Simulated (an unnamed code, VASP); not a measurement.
**One calculation of CuO, two programs**

File INCAR:

```
PREC = Accurate
ENCUT = 600
EDIFF = 1E-6
ISMEAR = 0
SIGMA = 0.1
LREAL = F
LASPH = T
NELM = 200
ALGO = Normal
ISIF = 2
LWAVE = F
LCHARG = F
ISPIN = 2
MAGMOM = 1 1 0 0
LORBIT = 11
LMAXMIX = 4
LDAU = T
LDAUTYPE = 2
LDAUL = 2 -1
LDAUU = 4 0
LDAUJ = 0 0
LDAUPRINT = 1
GGA = PE
NBANDS = 29
GGA_COMPAT = F
```

Contents of KPOINTS:

```
regular mesh
0
Gamma
  6 6 4
```

File POSCAR:

```
CuO
1.0
    2.3446500000     -1.7134000000      0.0000000000
    2.3446500000      1.7134000000      0.0000000000
   -0.8605500000      0.0000000000      5.0594400000
Cu O
2 2
Direct
    0.0032000000      0.4968000000      0.0000000000
    0.4968000000      0.0032000000      0.5000000000
    0.5714000000      0.4056000000      0.2537000000
    0.4056000000      0.5714000000      0.7537000000
```

Input for the unnamed code:

```yaml
crystal:
  lattice:
    - [2.34465, -1.7134, 0.0]
    - [2.34465, 1.7134, 0.0]
    - [-0.86055, 0.0, 5.05944]
  atoms:
    - { symbol: Cu, position: [0.0032, 0.4968, 0.0], spin: 1.0 }
    - { symbol: Cu, position: [0.4968, 0.0032, 0.5], spin: 1.0 }
    - { symbol: O, position: [0.5714, 0.4056, 0.2537] }
    - { symbol: O, position: [0.4056, 0.5714, 0.7537] }
basis:
  ecutwfc: 420
kpoints:
  mp_grid: { grid: [6, 6, 4] }
hamiltonian:
  xc: pbe
  hubbard: { sites: [{ species: Cu, l: d, u_eff: 4.0 }] }
scf:
  occupations: { method: gaussian, width: 0.1 }
  lower_state_search: "off"
output:
  forces: true
  stress: true
  eigenvalues: true
  populations: true
magnetization:
  spin_polarized: true
```

Alike in both runs: task single point; functional PBE; k mesh 6 × 6 × 4; occupations gaussian, width 0.1 eV; collinear spin; Hubbard terms Cu d U = 4.0 eV.

|  | VASP | unnamed code |
| --- | --- | --- |
| version | VASP 6.6.1 | unnamed code |
| potentials or method | VASP PAW PBE potentials, release 64 (Cu, O) | scalar-relativistic, plane waves, PAW |
| plane-wave cutoff (eV) | 600 | 420 |
| valence electrons in the cell | 34 | 50 |

The unnamed code gave:

* gap on the k mesh at the Fermi level (eV): none
* pressure (GPa): 8.4
* traceless stress, the component that is largest in VASP (GPa): -0.66
* rms of the force components (eV/Å): 0.480
* net moment per atom (μB): 0.47
* size of the moment on the site where the two differ most (μB): 0.59

**Question.** Which values does VASP return?

**Answer.** gap on the k mesh at the Fermi level (eV): none; pressure (GPa): 4.7; traceless stress, the component that is largest in VASP (GPa): -0.64; rms of the force components (eV/Å): 0.452; net moment per atom (μB): 0.50; size of the moment on the site where the two differ most (μB): 0.66.

Site moments also hang on the region over which each program counts them. The programs project onto different local orbitals, so the same U acts differently, and such runs can settle in different states. Atom by atom the forces differ by 0.029 eV/Å (rms over components). A gap of «none» marks a metal or a gap that the smearing closes. VASP's potentials hold 34 valence electrons a cell and the unnamed code's 50, so a difference there can come from the potentials and not from the codes. The unnamed code's warnings: filled band counts differ across k points.

The k mesh is coarse, so the values compare programs but aren't converged.

Time and hardware:

- unnamed code: 107 s of wall time on 1 thread of an Arm Neoverse V2, started by `dft run input.yaml --threads 1 --pin off --max-ram 2560MiB --backend cpu --events-out ev --progress --plain --runs-dir out`.

Each run was timed once on a shared host, so it is rough. A run may also have computed things that aren't shown. The unnamed code was a development build. These times show the scale of the cost.
